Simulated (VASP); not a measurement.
A run of VASP 6.6.1:

The input INCAR:

```
PREC     = Accurate       # precision mode
ENCUT    = 520            # plane-wave cutoff, eV
EDIFF    = 1E-7           # SCF threshold, eV
ISMEAR   = 0              # smearing method
SIGMA    = 0.1            # smearing width, eV
LREAL    = False          # projectors in reciprocal space
LASPH    = True           # aspherical terms in the spheres
NELM     = 150            # most SCF steps
ALGO     = Normal         # electronic algorithm
ISIF     = 2              # what is computed and relaxed
LWAVE    = False          # write WAVECAR
LCHARG   = False          # write CHGCAR
LNONCOLLINEAR= True           # non-collinear magnetism
MAGMOM   = 0 0 2.8 0 0 2.8 0 0 2.8 0 0 2.8 # initial moments
LORBIT   = 11             # projections on sites
LMAXMIX  = 4              # l up to which the mixer works
GGA      = PE             # functional
NBANDS   = 66             # bands
```

Contents of KPOINTS:

```
Automatic mesh
0
Gamma
  2 4 4
```

POSCAR

```
Mn
1.0
    5.6112000000      0.0000000000      0.0000000000
    0.0000000000      2.8056000000      0.0000000000
    0.0000000000      0.0000000000      2.8056000000
Mn
4
Direct
    0.0000000000      0.0000000000      0.0000000000
    0.2500000000      0.5000000000      0.5000000000
    0.5000000000      0.0000000000      0.0000000000
    0.7500000000      0.5000000000      0.5000000000
```

Potentials or basis: VASP PAW PBE potentials, release 64 (Mn_pv).

Run with:

```bash
$ cat potpaw_PBE.64/Mn_pv/POTCAR > POTCAR
$ mpirun -np 1 vasp_ncl > vasp.out
```

Hardware: 1 thread of AMD EPYC 9R45 96-Core Processor (Zen 5), on a shared host.

Task: How long does it take, and how much memory?

Result: Run time: 3.3 min on 1 thread of AMD EPYC 9R45 96-Core Processor (Zen 5), with other jobs on the host, peak memory 0.28 GiB. Counts: scf iterations 45, k points 18.
